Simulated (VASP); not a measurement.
Wanted: the native input for a VASP 6.6.1 run.

- Task: single point
- Functional: PBE
- Potentials or basis: VASP PAW PBE potentials, release 64 (Ru_pv, N)
- Cutoff: 520 eV
- k mesh: 6 × 6 × 1
- Occupations: gaussian, width 0.1 eV
- Spin: no spin polarisation
- Dipole correction: yes
- Further INCAR settings: LREAL = Auto; ALGO = Fast; EDIFF = 1e-07; NBANDS = 128

The structure of Ru16N lies in POSCAR:

```
Ru16N
1.0
    5.4400501761      0.0000000000      0.0000000000
   -2.7200250880      4.7112216504      0.0000000000
    0.0000000000      0.0000000000     21.8659169401
Ru N
16 1
Direct
    0.3333333333      0.1666666667      0.1829331014
    0.3333333333      0.6666666667      0.1829331014
    0.8333333333      0.1666666667      0.1829331014
    0.8333333333      0.6666666667      0.1829331014
    0.1666666667      0.3333333333      0.2811857727
    0.1666666667      0.8333333333      0.2811857727
    0.6666666667      0.3333333333      0.2811857727
    0.6666666667      0.8333333333      0.2811857727
    0.3333333333      0.1666666667      0.3790822100
    0.3333333333      0.6666666667      0.3790822100
    0.8333333333      0.1666666667      0.3790822100
    0.8333333333      0.6666666667      0.3790822100
    0.1666666667      0.3333333333      0.4740673336
    0.1666666667      0.8333333333      0.4740673336
    0.6666666667      0.3333333333      0.4740673336
    0.6666666667      0.8333333333      0.4740673336
    0.4166666667      0.5000000000      0.5335790767
```

The input as run:

INCAR

```
ALGO = Fast
DIPOL = 0.5 0.5 0.341
EDIFF = 1E-7
ENCUT = 520
GGA = PE
IDIPOL = 3
ISIF = 2
ISMEAR = 0
LASPH = T
LCHARG = F
LDIPOL = T
LREAL = Auto
LWAVE = F
NBANDS = 128
NELM = 100
PREC = Accurate
SIGMA = 0.1
```

KPOINTS

```
k-points
0
Gamma
  6 6 1
```

Potentials or basis: VASP PAW PBE potentials, release 64 (Ru_pv, N).

Run with:

```console
$ cat potpaw_PBE.64/Ru_pv/POTCAR potpaw_PBE.64/N/POTCAR > POTCAR
$ mpirun -np 1 vasp_std > vasp.out
```

It gave:

The largest force is 1.558 eV/Å and the band gap on the k mesh is zero (an odd number of electrons rules out a gap without spin polarisation).

Run time: 2 h on 1 thread of Oxide Virtual Turin-like Processor, with other jobs on the host, peak memory 1.1 GiB.
